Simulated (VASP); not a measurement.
# La (Fm-3m) in VASP: notebook

Runs on La. Level: r2SCAN. Tasks: single point, relaxation of the atoms.

All numbers are computed with VASP 6.6.1; they aren't measurements. Logs are shortened: lines on timing, memory, paths and dates and some standing lists are left out, and cuts for length are marked.

## Step 1: The cell of the first run

The structure is cubic, space group Fm-3m (No. 225). The conventional cell has a = 5.165 Å, b = 5.165 Å, c = 5.165 Å, α = 90.00°, β = 90.00°, γ = 90.00°. La (site symmetry m-3m) has 12 La at 3.65 Å within 4.8 Å.

This isn't the form of La at room conditions, which is double hcp.

## Step 2: Single point, r2SCAN

The input, POSCAR:

```
La
1.0
    0.0000000000      2.5823250000      2.5823250000
    2.5823250000      0.0000000000      2.5823250000
    2.5823250000      2.5823250000      0.0000000000
La
1
Direct
    0.0000000000      0.0000000000      0.0000000000
```

The input, INCAR.step1:

```
PREC = Accurate ; ENCUT = 520
ISMEAR = -1 ; SIGMA = 0.0844
LREAL = False ; LASPH = True
NELM = 100 ; NBANDS = 12
GGA = PE ; ALGO = Normal
EDIFF = 1E-4 ; LWAVE = True
LCHARG = False
```

The input, INCAR.step2:

```
PREC = Accurate ; ENCUT = 520
EDIFF = 1E-6 ; ISMEAR = -1
SIGMA = 0.0844 ; LREAL = False
LASPH = True ; NELM = 100
ALGO = Normal ; ISIF = 2
LWAVE = False ; LCHARG = False
METAGGA = R2SCAN ; LMIXTAU = True
NBANDS = 12 ; ISTART = 1
```

The input, KPOINTS:

```
Automatic mesh
0
Gamma
  11 11 11
```

Potentials or basis: VASP PAW PBE potentials, release 64 (La).

The run is started by

```bash
$ cat potpaw_PBE.64/La/POTCAR > POTCAR
$ cp INCAR.step1 INCAR
$ mpirun -np 1 vasp_std > vasp.out
$ cp INCAR.step2 INCAR
$ mpirun -np 1 vasp_std > vasp.out
```

OUTCAR:

```text
PREC = Accurate
   ENCUT = 520
   EDIFF = 1E-6
   ISMEAR = -1
   LREAL = False
   LASPH = True
   NELM = 100
   ISIF = 2
   METAGGA = R2SCAN
   ISTART = 1

 ion  position               nearest neighbor table
   1  0.000  0.000  0.000-

  LATTYP: Found a face centered cubic cell.
 ALAT       =     5.1646500000

  Lattice vectors:

 A1 = (   0.0000000000,   2.5823250000,   2.5823250000)
 A2 = (   2.5823250000,   0.0000000000,   2.5823250000)
 A3 = (   2.5823250000,   2.5823250000,   0.0000000000)

Analysis of symmetry for initial positions (statically):
=====================================================================
 Subroutine PRICEL returns:
 Original cell was already a primitive cell.

 Routine SETGRP: Setting up the symmetry group for a
 face centered cubic supercell.

 Subroutine GETGRP returns: Found 48 space group operations
 (whereof 48 operations were pure point group operations)
 out of a pool of 48 trial point group operations.

The static configuration has the point symmetry O_h .

Analysis of symmetry for dynamics (positions and initial velocities):
=====================================================================
 Subroutine PRICEL returns:
 Original cell was already a primitive cell.

 Routine SETGRP: Setting up the symmetry group for a
 face centered cubic supercell.

 Subroutine GETGRP returns: Found 48 space group operations
 (whereof 48 operations were pure point group operations)
 out of a pool of 48 trial point group operations.

The dynamic configuration has the point symmetry O_h .

 Subroutine INISYM returns: Found 48 space group operations
 (whereof 48 operations are pure point group operations),
 and found     1 'primitive' translations

----------------------------------------------------------------------------------------

                                     Primitive cell

  volume of cell :      34.4400

  direct lattice vectors                    reciprocal lattice vectors
     0.000000000  2.582325000  2.582325000    -0.193623963  0.193623963  0.193623963
     2.582325000  0.000000000  2.582325000     0.193623963 -0.193623963  0.193623963
     2.582325000  2.582325000  0.000000000     0.193623963  0.193623963 -0.193623963

  length of vectors
     3.651959037  3.651959037  3.651959037     0.335366541  0.335366541  0.335366541

  position of ions in fractional coordinates (direct lattice)
     0.000000000  0.000000000  0.000000000

  ion indices of the primitive-cell ions
   primitive index   ion index
                 1           1

----------------------------------------------------------------------------------------

 KPOINTS: Automatic mesh

Automatic generation of k-mesh.
 Grid dimensions read from file:
 generate k-points for:   11   11   11

 Generating k-lattice:

  Cartesian coordinates                     Fractional coordinates (reciprocal lattice)
    -0.017602178  0.017602178  0.017602178     0.090909091  0.000000000  0.000000000
     0.017602178 -0.017602178  0.017602178     0.000000000  0.090909091  0.000000000
     0.017602178  0.017602178 -0.017602178     0.000000000  0.000000000  0.090909091

  Length of vectors
     0.030487867  0.030487867  0.030487867

  Shift w.r.t. Gamma in fractional coordinates (k-lattice)
     0.000000000  0.000000000  0.000000000

 Subroutine IBZKPT returns following result:
 ===========================================

 Found     56 irreducible k-points:

 Following reciprocal coordinates:
            Coordinates               Weight
  0.000000  0.000000  0.000000      1.000000
  0.090909  0.000000  0.000000      8.000000
  0.181818  0.000000  0.000000      8.000000
  0.272727  0.000000  0.000000      8.000000
  0.363636  0.000000  0.000000      8.000000
  0.454545  0.000000  0.000000      8.000000
[... 16 lines left out ...]
 -0.272727  0.181818  0.000000     24.000000
 -0.181818  0.181818  0.000000     12.000000
 [... further k-points ...]
   k-points           NKPTS =     56   k-points in BZ     NKDIM =     56   number of bands    NBANDS=     12
   number of dos      NEDOS =    301   number of ions     NIONS =      1
   total plane-waves  NPLWV =  21952
   dimension x,y,z NGX =    28 NGY =   28 NGZ =   28
   dimension x,y,z NGXF=    56 NGYF=   56 NGZF=   56
   ions per type =               1
   NGX,Y,Z   is equivalent  to a cutoff of  12.75, 12.75, 12.75 a.u.
   NGXF,Y,Z  is equivalent  to a cutoff of  25.49, 25.49, 25.49 a.u.
 SYSTEM =  unknown system
   PREC   = accura    normal or accurate (medium, high low for compatibility)
   ISTART =      1    job   : 0-new  1-cont  2-samecut
   ICHARG =      0    charge: 1-file 2-atom 10-const
   ISPIN  =      1    spin polarized calculation?
   LNONCOLLINEAR =      F non collinear calculations
   LSORBIT =      F    spin-orbit coupling
   LASPH  =      T    aspherical Exc in radial PAW
   ENCUT  =  520.0 eV  38.22 Ry    6.18 a.u.   6.79  6.79  6.79*2*pi/ulx,y,z
   NELM   =    100;   NELMIN=  2; NELMDL=  0     # of ELM steps
   EDIFF  = 0.1E-05   stopping-criterion for ELM
   LREAL  =      F    real-space projection
   EDIFFG = 0.1E-04   stopping-criterion for IOM
   NSW    =      0    number of steps for IOM
   IBRION =     -1    ionic relax: 0-MD 1-quasi-New 2-CG
   NFREE  =      0    steps in history (QN), initial steepest desc. (CG)
   ISIF   =      2    stress and relaxation
   ISYM   =      2    0-nonsym 1-usesym 2-fastsym
   POTIM  = 0.5000    time-step for ionic-motion
   TEBEG  =    0.0;   TEEND  =   0.0 temperature during run
   PSTRESS=    0.0 pullay stress
   NELECT =      11.0000    total number of electrons
   NUPDOWN=      -1.0000    fix difference up-down
   EMIN   =  10.00;   EMAX   =-10.00  energy-range for DOS
   EFERMI =   0.00;   METHOD = LEGACY
   ISMEAR =    -1;   SIGMA  =   0.08  broadening in eV -4-tet -1-fermi 0-gaus
   EFERMI_NEDOS =   21; number of points for ismear=-14 and -15
   IALGO  =     38    algorithm
   IMIX   =      4    mixing-type and parameters
     AMIX     =   0.40;   BMIX     =  1.00
     AMIX_MAG =   1.60;   BMIX_MAG =  1.00
  volume/ion in A,a.u.               =      34.44       232.41
  Fermi-wavevector in a.u.,A,eV,Ry     =   1.119055  2.114708 17.038364  1.252284
  Thomas-Fermi vector in A             =   2.255691
   LORBIT       =      0    0 simple, 1 ext, 2 COOP (PROOUT), +10 PAW based schemes
   METAGGA = R2SCAN    functional components
   LHFCALC =     F    Hartree Fock is set to
   AEXX    =    0.0000 exact exchange contribution
   IVDW    =     0    specifies the selected vdW correction
   LEPSILON=     F    determine dielectric tensor
   LRPA    =     F    only Hartree local field effects (RPA)
 non-spin polarized calculation
  energy-cutoff  :      520.00
  volume of cell :       34.44
 maximum number of plane-waves:       950
   NGX = 13   NGY = 13   NGZ = 13

 number of electron      11.0000000 magnetization

 Free energy of the ion-electron system (eV)
  ---------------------------------------------------
  ext. energy  EPLUGINS =         0.00000000
  ---------------------------------------------------
  free energy    TOTEN  =       -29.73500194 eV

  energy without entropy =      -29.69668636  energy(sigma->0) =      -29.71584415

 E-fermi :   8.6995     XC(G=0): -10.5586

 val. band max:        8.6995240498   @ k =  -0.1818   0.2727   0.0909
 cond. band min:       8.7565462536   @ k =  -0.3636   0.3636   0.1818
 fundamental gap:      0.0570222038
 Fermi energy:         8.6995375692

 k-point     1 :       0.0000    0.0000    0.0000
  band No.  band energies     occupation
      1     -25.2544      2.00000
      2      -7.5853      2.00000
      3      -7.5853      2.00000
      4      -7.5853      2.00000
      5       5.5000      2.00000
      6      10.2776      0.00000
      7      10.4339      0.00000
      8      10.4339      0.00000
      9      10.4339      0.00000
     10      10.9714      0.00000
     11      10.9714      0.00000
     12      10.9714      0.00000

 k-point     2 :       0.0909    0.0000    0.0000
  band No.  band energies     occupation
      1     -25.2326      2.00000
      2      -7.7489      2.00000
      3      -7.6035      2.00000
      4      -7.6035      2.00000
      5       5.7840      2.00000
      6       9.7266      0.00001
      7      10.4826      0.00000
      8      10.4826      0.00000
      9      10.8247      0.00000
     10      10.9668      0.00000
     11      10.9668      0.00000
     12      11.0231      0.00000

 k-point     3 :       0.1818    0.0000    0.0000
  band No.  band energies     occupation
      1     -25.1733      2.00000
      2      -8.1652      2.00000
      3      -7.6516      2.00000
      4      -7.6516      2.00000
      5       6.4621      2.00000
      6       9.2879      0.00188
      7      10.5375      0.00000
      8      10.5375      0.00000
      9      10.7630      0.00000
     10      10.9671      0.00000
     11      10.9671      0.00000
     12      11.3639      0.00000
[... 286 lines left out ...]
 k-point    23 :      -0.2727    0.1818    0.0000
  band No.  band energies     occupation
      1     -24.9986      2.00000
      2      -8.9037      2.00000
      3      -8.1753      2.00000
      4      -7.7677      2.00000
      5       7.9962      1.99952
      6       9.1937      0.00572
      7       9.3564      0.00083
      8      10.6079      0.00000
      9      10.8741      0.00000
     10      11.1294      0.00000
     11      11.2707      0.00000
     12      11.5905      0.00000

 k-point    24 :      -0.1818    0.1818    0.0000
  band No.  band energies     occupation
      1     -25.0673      2.00000
      2      -8.6183      2.00000
      3      -8.0160      2.00000
      4      -7.6926      2.00000
      5       7.6844      1.99999
      6       8.8420      0.31218
      7       9.7204      0.00001
      8      10.7005      0.00000
      9      10.7245      0.00000
     10      11.1654      0.00000
     11      11.1860      0.00000
     12      11.5097      0.00000

 [... further k-points ...]
[... 5 lines left out ...]
  --------------------------------------------------------------------------------------
  -------------------------------------------------------------------------------------
  Total        0.4386218      0.4386218      0.4386218      0.0000000      0.0000000      0.0000000
  in kB       20.4050710     20.4050710     20.4050710      0.0000000      0.0000000      0.0000000
  external PRESSURE =      20.4050710 kB  Pullay stress =       0.0000000 kB

 VOLUME and BASIS-vectors are now :
 -----------------------------------------------------------------------------
  energy-cutoff  :      520.00
  volume of cell :       34.44
      direct lattice vectors                 reciprocal lattice vectors
     0.000000000  2.582325000  2.582325000    -0.193623963  0.193623963  0.193623963
     2.582325000  0.000000000  2.582325000     0.193623963 -0.193623963  0.193623963
     2.582325000  2.582325000  0.000000000     0.193623963  0.193623963 -0.193623963

 POSITION                                       TOTAL-FORCE (eV/Angst)
 -----------------------------------------------------------------------------------
      0.00000      0.00000      0.00000         0.000000      0.000000      0.000000
 -----------------------------------------------------------------------------------
    total drift:                                0.000000      0.000000      0.000000

  FREE ENERGIE OF THE ION-ELECTRON SYSTEM (eV)
  ---------------------------------------------------
  free  energy   TOTEN  =       -29.7350019369 eV

  energy  without entropy=      -29.6966863633  energy(sigma->0) =      -29.71584415
```

It took 1.7 min on 1 thread of Intel Xeon Platinum 8259CL at 2.50GHz (Skylake/Cascade Lake), shared host; peak memory 0.19 GiB.

What came out:

| Item | Value |
| --- | --- |
| Free energy | -29.7350 eV |
| Pressure | 2.0 GPa |
| Band gap on the k mesh | zero (an odd number of electrons rules out a gap without spin polarisation) |

Caveat: the PAW data sets were made with another functional, which shifts forces and pressure a little; spin-orbit coupling is left out, which moves the levels of the heavy elements.

## Step 3: Relaxation of the atoms, r2SCAN

POSCAR is that of step 2.

The input, INCAR.step1:

```
SYSTEM = La
ALGO     = Normal         ! electronic algorithm
EDIFF    = 1E-4           ! SCF threshold, eV
ENCUT    = 520            ! plane-wave cutoff, eV
GGA      = PE             ! functional
ISMEAR   = -1             ! smearing method
LASPH    = .True.         ! aspherical terms in the spheres
LCHARG   = .False.        ! write CHGCAR
LREAL    = .False.        ! projectors in reciprocal space
LWAVE    = .True.         ! write WAVECAR
NELM     = 60             ! most SCF steps
PREC     = Accurate       ! precision mode
SIGMA    = 0.0844         ! smearing width, eV
```

The input, INCAR.step2:

```
SYSTEM = La
ALGO     = Normal         ! electronic algorithm
EDIFF    = 1E-6           ! SCF threshold, eV
EDIFFG   = -0.01          ! ionic threshold
ENCUT    = 520            ! plane-wave cutoff, eV
IBRION   = 2              ! ionic algorithm
ISIF     = 2              ! what is computed and relaxed
ISMEAR   = -1             ! smearing method
ISTART   = 1            
LASPH    = .True.         ! aspherical terms in the spheres
LCHARG   = .False.        ! write CHGCAR
LMIXTAU  = .True.       
LREAL    = .False.        ! projectors in reciprocal space
LWAVE    = .False.        ! write WAVECAR
METAGGA  = R2SCAN         ! meta-GGA
NELM     = 60             ! most SCF steps
NSW      = 60             ! ionic steps
PREC     = Accurate       ! precision mode
SIGMA    = 0.0844         ! smearing width, eV
```

The input, KPOINTS:

```
k-points
0
Gamma
  11 11 11
  0 0 0
```

Potentials or basis: VASP PAW PBE potentials, release 64 (La).

The run is started by

```bash
$ cat potpaw_PBE.64/La/POTCAR > POTCAR
$ cp INCAR.step1 INCAR
$ mpirun -np 1 vasp_std > vasp.out
$ cp INCAR.step2 INCAR
$ mpirun -np 1 vasp_std > vasp.out
```

OUTCAR:

```text
SYSTEM = La
   EDIFF = 1E-6
   EDIFFG = -0.01
   ENCUT = 520
   IBRION = 2
   ISIF = 2
   ISMEAR = -1
   ISTART = 1
   LASPH = .True.
   LREAL = .False.
   METAGGA = R2SCAN
   NELM = 60
   NSW = 60
   PREC = Accurate

 ion  position               nearest neighbor table
   1  0.000  0.000  0.000-

  LATTYP: Found a face centered cubic cell.
 ALAT       =     5.1646500000

  Lattice vectors:

 A1 = (   0.0000000000,   2.5823250000,   2.5823250000)
 A2 = (   2.5823250000,   0.0000000000,   2.5823250000)
 A3 = (   2.5823250000,   2.5823250000,   0.0000000000)

Analysis of symmetry for initial positions (statically):
=====================================================================
 Subroutine PRICEL returns:
 Original cell was already a primitive cell.

 Routine SETGRP: Setting up the symmetry group for a
 face centered cubic supercell.

 Subroutine GETGRP returns: Found 48 space group operations
 (whereof 48 operations were pure point group operations)
 out of a pool of 48 trial point group operations.

The static configuration has the point symmetry O_h .

Analysis of symmetry for dynamics (positions and initial velocities):
[... 156 lines left out ...]

 E-fermi :   8.6995     XC(G=0): -10.5586

 val. band max:        8.6995246291   @ k =  -0.1818   0.2727   0.0909
 cond. band min:       8.7565531750   @ k =  -0.3636   0.3636   0.1818
 fundamental gap:      0.0570285460
 Fermi energy:         8.6995489926

 k-point     1 :       0.0000    0.0000    0.0000
  band No.  band energies     occupation
      1     -25.2544      2.00000
      2      -7.5853      2.00000
      3      -7.5853      2.00000
      4      -7.5853      2.00000
      5       5.5001      2.00000
      6      10.2776      0.00000
      7      10.4338      0.00000
      8      10.4338      0.00000
      9      10.4338      0.00000
[... 265 lines left out ...]
 k-point    24 :      -0.1818    0.1818    0.0000
  band No.  band energies     occupation
      1     -25.0673      2.00000
      2      -8.6183      2.00000
      3      -8.0160      2.00000
      4      -7.6926      2.00000
      5       7.6844      1.99999
      6       8.8420      0.31222
      7       9.7204      0.00001
      8      10.7005      0.00000
      9      10.7245      0.00000

 [... further k-points ...]
[... 5 lines left out ...]
  --------------------------------------------------------------------------------------
  -------------------------------------------------------------------------------------
  Total        0.4379850      0.4379850      0.4379850      0.0000000      0.0000000      0.0000000
  in kB       20.3754439     20.3754439     20.3754439      0.0000000      0.0000000      0.0000000
  external PRESSURE =      20.3754439 kB  Pullay stress =       0.0000000 kB

 VOLUME and BASIS-vectors are now :
 -----------------------------------------------------------------------------
  energy-cutoff  :      520.00
  volume of cell :       34.44
      direct lattice vectors                 reciprocal lattice vectors
     0.000000000  2.582325000  2.582325000    -0.193623963  0.193623963  0.193623963
     2.582325000  0.000000000  2.582325000     0.193623963 -0.193623963  0.193623963
     2.582325000  2.582325000  0.000000000     0.193623963  0.193623963 -0.193623963

 POSITION                                       TOTAL-FORCE (eV/Angst)
 -----------------------------------------------------------------------------------
      0.00000      0.00000      0.00000         0.000000     -0.000000     -0.000000
 -----------------------------------------------------------------------------------
    total drift:                                0.000000      0.000000      0.000000

  FREE ENERGIE OF THE ION-ELECTRON SYSTEM (eV)
  ---------------------------------------------------
  free  energy   TOTEN  =       -29.7350019716 eV

  energy  without entropy=      -29.6966860499  energy(sigma->0) =      -29.71584401

 reached required accuracy - stopping structural energy minimisation
```

OUTCAR.step1:

```text
SYSTEM = La
   EDIFF = 1E-4
   ENCUT = 520
   GGA = PE
   ISMEAR = -1
   LASPH = .True.
   LREAL = .False.
[... 503 lines left out ...]
 -----------------------------------------------------------------------------------
      0.00000      0.00000      0.00000         0.000000     -0.000000      0.000000
 -----------------------------------------------------------------------------------
    total drift:                                0.000000      0.000000      0.000000

  FREE ENERGIE OF THE ION-ELECTRON SYSTEM (eV)
  ---------------------------------------------------
  free  energy   TOTEN  =        -4.8866086130 eV

  energy  without entropy=       -4.8444408552  energy(sigma->0) =       -4.86552473
```

It took 82 s on 1 thread of Intel Xeon Platinum 8259CL at 2.50GHz (Skylake/Cascade Lake), shared host; peak memory 0.19 GiB.

What came out:

- Free energy: -29.7350 eV
- Pressure after relaxing: 2.0 GPa
- Band gap on the k mesh: zero (an odd number of electrons rules out a gap without spin polarisation)

Final structure:
```
La
1.0
     0.00000    2.58232    2.58232
     2.58232    0.00000    2.58232
     2.58232    2.58232    0.00000
La
1
Direct
  0.00000 0.00000 0.00000
```

Caveat: the PAW data sets were made with another functional, which shifts forces and pressure a little; spin-orbit coupling is left out, which moves the levels of the heavy elements.

The gap in the log of VASP goes by the Fermi energy; the results here count the filled bands.